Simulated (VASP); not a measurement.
Wanted: the native input for a VASP 6.6.1 run.

```
Task                   : single point
Functional             : PBEsol
Dispersion             : D4
Potentials or basis    : VASP PAW PBE potentials, release 64 (Sb)
Cutoff                 : 400 eV
k mesh                 : 12 × 12 × 1
Occupations            : gaussian, width 0.03 eV
Spin                   : no spin polarisation
Dipole correction      : yes
Further INCAR settings : ALGO = Normal; EDIFF = 1e-06; NBANDS = 12; NELMDL = -8
```

The structure of Sb lies in POSCAR:

```
Sb
1.0
    4.0135996284      0.0000000000      0.0000000000
   -2.0067998142      3.4758792389      0.0000000000
    0.0000000000      0.0000000000     27.1000000030
Sb
2
Direct
    0.3333333333      0.6666666667      0.2584154015
    0.6666666667      0.3333333333      0.3190753733
```

These files were run (other wordings do the same):

INCAR

```
SYSTEM = Sb
  PREC = Accurate
  ENCUT = 400
  EDIFF = 1E-6
  ISMEAR = 0
  SIGMA = 0.03
  LREAL = .False.
  LASPH = .True.
  NELM = 120
  ALGO = Normal
  ISIF = 2
  LWAVE = .False.
  LCHARG = .False.
  LDIPOL = .True.
  IDIPOL = 3
  DIPOL = 0.5 0.5 0.289
  GGA = PS
  IVDW = 13
  NBANDS = 12
  GGA_COMPAT = .False.
  NELMDL = -8
```

KPOINTS

```
Automatic mesh
0
Gamma
  12 12 1
  0 0 0
```

Potentials or basis: VASP PAW PBE potentials, release 64 (Sb).

Run with:

```console
$ cat potpaw_PBE.64/Sb/POTCAR > POTCAR
$ mpirun -np 1 vasp_std > vasp.out
```

Results of the run:

```yaml
Largest_force: 0.120 eV/Å
Band_gap_on_the_k_mesh: 1.08 eV (least direct gap 1.70 eV)
Dispersion_energy_per_atom: -0.134 eV
```

Caveat: the PAW data sets were made with another functional, which shifts forces and pressure a little; spin-orbit coupling is left out, which moves the levels of the heavy elements.

Run time: 110 s on 1 thread of Intel Xeon 8481C (shared host), peak memory 0.36 GiB.
